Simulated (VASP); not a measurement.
Here is a VASP 6.6.1 calculation.

File INCAR:

```
PREC = Accurate ; ENCUT = 600
EDIFF = 1E-7 ; ISMEAR = 0
SIGMA = 0.1 ; LREAL = False
LASPH = True ; NELM = 60
ALGO = Normal ; ISIF = 3
LWAVE = False ; LCHARG = False
GGA = PE ; IBRION = 2
NSW = 100 ; EDIFFG = -0.01
```

KPOINTS

```
regular mesh
0
Gamma
  12 12 4
```

The input POSCAR:

```
GeSb3O2
1.0
    3.2493234990      0.0000000000      0.0000000000
    0.0000000000      3.2493234990      0.0000000000
    0.0000000000      0.0000000000     11.7943469533
Ge Sb O
1 3 2
Direct
    0.5000000000      0.5000000000      0.0926740121
    0.0000000000      0.0000000000      0.5742997522
    0.0000000000      0.0000000000      0.3101358020
    0.5000000000      0.5000000000      0.8533040556
    0.0000000000      0.0000000000      0.1214957708
    0.5000000000      0.5000000000      0.5480895673
```

Potentials or basis: VASP PAW PBE potentials, release 64 (Ge_d, Sb, O).

Command:

```bash
$ cat potpaw_PBE.64/Ge_d/POTCAR potpaw_PBE.64/Sb/POTCAR potpaw_PBE.64/O/POTCAR > POTCAR
$ mpirun -np 1 vasp_std > vasp.out
```

(1) Estimate the relaxed cell.

(2) Estimate the space group after relaxing (to 0.1 Å).

Answers

(1) a = 3.230 Å, b = 3.230 Å, c = 11.726 Å, α = 90.00°, β = 90.00°, γ = 90.00°.

(2) P4mm (No. 99).

Caveat: an odd number of electrons without spin polarisation forces a metal; a magnetic or distorted state may lie lower.

The PBE cell relaxation behind this (6 atoms in its input) took 16 min (wall time) on one MPI rank of Intel Xeon 6975P-C (Granite Rapids). The host was shared, so the time is rough.
